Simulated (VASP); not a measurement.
Wanted: the native input for a VASP 6.6.1 run.

* Task: single point
* Functional: r2SCAN
* Potentials or basis: VASP PAW PBE potentials, release 64 (Ga_d, P)
* Cutoff: 520 eV
* k mesh: 8 × 8 × 8
* Occupations: gaussian, width 0.01 eV
* Spin: no spin polarisation
* Dipole correction: no
* Further INCAR settings: ALGO = Normal; EDIFF = 1e-06; NBANDS = 16

The system is GaP.

```
CELL_PARAMETERS angstrom
0.10589 2.72228 2.72228
2.72228 0.10589 2.72228
2.72228 2.72228 0.10589
ATOMIC_POSITIONS crystal
Ga 0.00287 0.00287 0.00287
P 0.24713 0.24713 0.24713
```

This cell differs from its parent crystal: epitaxial 111 strain -4.0%.

The input as run:

POSCAR

```
GaP
1.0
    0.1058922106      2.7222755265      2.7222755265
    2.7222755265      0.1058922106      2.7222755265
    2.7222755265      2.7222755265      0.1058922106
Ga P
1 1
Direct
    0.0028699231      0.0028699231      0.0028699231
    0.2471300769      0.2471300769      0.2471300769
```

INCAR.step1

```
  PREC = Accurate
  ENCUT = 520
  ISMEAR = 0
  SIGMA = 0.01
  LREAL = False
  LASPH = True
  NELM = 80
  NBANDS = 16
  GGA = PE
  ALGO = Normal
  EDIFF = 1E-4
  LWAVE = True
  LCHARG = False
```

INCAR.step2

```
  PREC = Accurate
  ENCUT = 520
  EDIFF = 1E-6
  ISMEAR = 0
  SIGMA = 0.01
  LREAL = False
  LASPH = True
  NELM = 80
  ALGO = Normal
  ISIF = 2
  LWAVE = False
  LCHARG = False
  METAGGA = R2SCAN
  LMIXTAU = True
  NBANDS = 16
  ISTART = 1
```

KPOINTS

```
Automatic mesh
0
Gamma
  8 8 8
```

Potentials or basis: VASP PAW PBE potentials, release 64 (Ga_d, P).

The run is started by

```bash
$ cat potpaw_PBE.64/Ga_d/POTCAR potpaw_PBE.64/P/POTCAR > POTCAR
$ cp INCAR.step1 INCAR
$ mpirun -np 1 vasp_std > vasp.out
$ cp INCAR.step2 INCAR
$ mpirun -np 1 vasp_std > vasp.out
```

It gave:

```json
{
 "Pressure": "6.4 GPa",
 "Band gap on the k mesh": "1.32 eV (least direct gap 2.28 eV)"
}
```

Caveat: the cell differs from its parent crystal (epitaxial 111 strain -4.0%); the cell stands under pressure; the PAW data sets were made with another functional, which shifts forces and pressure a little.

Wall time 5.6 min on 1 thread of Intel Xeon 8259CL, with other jobs on the host, peak memory 0.16 GiB.
